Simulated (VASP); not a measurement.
Write the native input for VASP 6.6.1 that does the following.

| Item | Value |
| --- | --- |
| Task | electric field gradients |
| Functional | r2SCAN |
| Potentials or basis | VASP PAW PBE potentials, release 64 (Ca_sv, Ga_d, N) |
| Cutoff | 520 eV |
| k mesh | 5 × 5 × 4 |
| Occupations | fermi-dirac, width 0.02 eV |
| Spin | no spin polarisation |
| Dipole correction | no |
| Further INCAR settings | LREAL = Auto; ALGO = Normal; EDIFF = 1e-08; NBANDS = 111 |

Ca3Ga3N5:

```xyz
22
Lattice="5.9105 0.0000 0.0000 -0.6208 6.8553 0.0000 -2.2600 -2.7604 7.6882" Properties=species:S:1:pos:R:3 pbc="T T T"
Ca    3.2069    1.1462    4.6688
Ca   -0.1773    2.9487    3.0194
Ca    1.3739    3.5070    6.7540
Ca    1.6557    0.5879    0.9343
Ca    3.0331    3.8253    1.5159
Ca   -0.0035    0.2696    6.1723
Ga    2.9716   -0.5393    7.4488
Ga    0.0580    4.6342    0.2394
Ga    2.3500    4.9171    4.3290
Ga    0.6796   -0.8222    3.3592
Ga   -1.3578    3.9680    5.5035
Ga    4.3874    0.1268    2.1847
N     3.9085   -1.4293    5.9903
N    -0.8789    5.5242    1.6980
N     3.4400    3.3565    3.9150
N    -0.4104    0.7384    3.7732
N     2.1306    1.1744    6.8403
N     0.8990    2.9205    0.8480
N     0.3667    4.6805    4.7483
N     2.6629   -0.5856    2.9399
N    -0.8365    2.7956    6.9435
N     3.8661    1.2993    0.7448
```

One way to write it, as run:

POSCAR

```
Ca3Ga3N5
1.0
    5.9104653934      0.0000000000      0.0000000000
   -0.6208365205      6.8553065353      0.0000000000
   -2.2600240213     -2.7604326248      7.6882382590
Ca Ga N
6 6 10
Direct
    0.8180288189      0.4117306210      0.6072664911
    0.1819711811      0.5882693790      0.3927335089
    0.6592523729      0.8653073712      0.8784815428
    0.3407476271      0.1346926288      0.1215184572
    0.6555270691      0.6374016840      0.1971728926
    0.3444729309      0.3625983160      0.8028271074
    0.9059577187      0.3114568132      0.9688591029
    0.0940422813      0.6885431868      0.0311408971
    0.7120616880      0.9440008719      0.5630732955
    0.2879383120      0.0559991281      0.4369267045
    0.1350768622      0.8670733403      0.7158391628
    0.8649231378      0.1329266597      0.2841608372
    0.9702607172      0.1052464757      0.7791477281
    0.0297392828      0.8947535243      0.2208522719
    0.8497005268      0.6946708711      0.5092191202
    0.1502994732      0.3053291289      0.4907808798
    0.7563088664      0.5295666867      0.8897055785
    0.2436911336      0.4704333133      0.1102944215
    0.3960403911      0.9314496044      0.6176065136
    0.6039596089      0.0685503956      0.3823934864
    0.2848492523      0.7714649733      0.9031288117
    0.7151507477      0.2285350267      0.0968711883
```

INCAR.step1

```
SYSTEM = Ca3Ga3N5
ALGO = Normal
EDIFF = 1E-4
ENCUT = 520
GGA = PE
ISMEAR = -1
KPAR = 4
LASPH = .True.
LCHARG = .False.
LREAL = Auto
LWAVE = .True.
NBANDS = 111
NELM = 80
PREC = Accurate
SIGMA = 0.02
```

INCAR.step2

```
SYSTEM = Ca3Ga3N5
ALGO = Normal
EDIFF = 1E-8
ENCUT = 520
ISIF = 2
ISMEAR = -1
ISTART = 1
KPAR = 4
LASPH = .True.
LCHARG = .False.
LEFG = .True.
LMIXTAU = .True.
LREAL = Auto
LWAVE = .False.
METAGGA = R2SCAN
NBANDS = 111
NELM = 80
PREC = Accurate
SIGMA = 0.02
```

KPOINTS

```
k-points
0
Gamma
  5 5 4
  0 0 0
```

Potentials or basis: VASP PAW PBE potentials, release 64 (Ca_sv, Ga_d, N).

The run is started by

```console
$ cat potpaw_PBE.64/Ca_sv/POTCAR potpaw_PBE.64/Ga_d/POTCAR potpaw_PBE.64/N/POTCAR > POTCAR
$ cp INCAR.step1 INCAR
$ mpirun -np 4 vasp_std > vasp.out
$ cp INCAR.step2 INCAR
$ mpirun -np 4 vasp_std > vasp.out
```

It gave:

```
Pressure                                : -2.5 GPa
Largest force                           : 0.308 eV/Å
Band gap on the k mesh                  : 2.10 eV
Largest electric field gradient by atom : Ca +58.4, +34.2, +40.0 (each value once); Ga +45.0, +61.2, -51.7 (each value once); N -32.7, -35.6, -29.6, -35.7, +30.0 (each value once) V/Å²
```

Caveat: without QUAD_EFG the Cq values of the log hold for a quadrupole moment of 1 mb, not for the nuclei; the PAW data sets were made with another functional, which shifts forces and pressure a little.

Wall time 83 min on 4 MPI ranks on Intel(R) Xeon(R) Platinum 8259CL CPU @ 2.50GHz (Skylake/Cascade Lake), on a shared host, peak memory 1.2 GiB a rank.
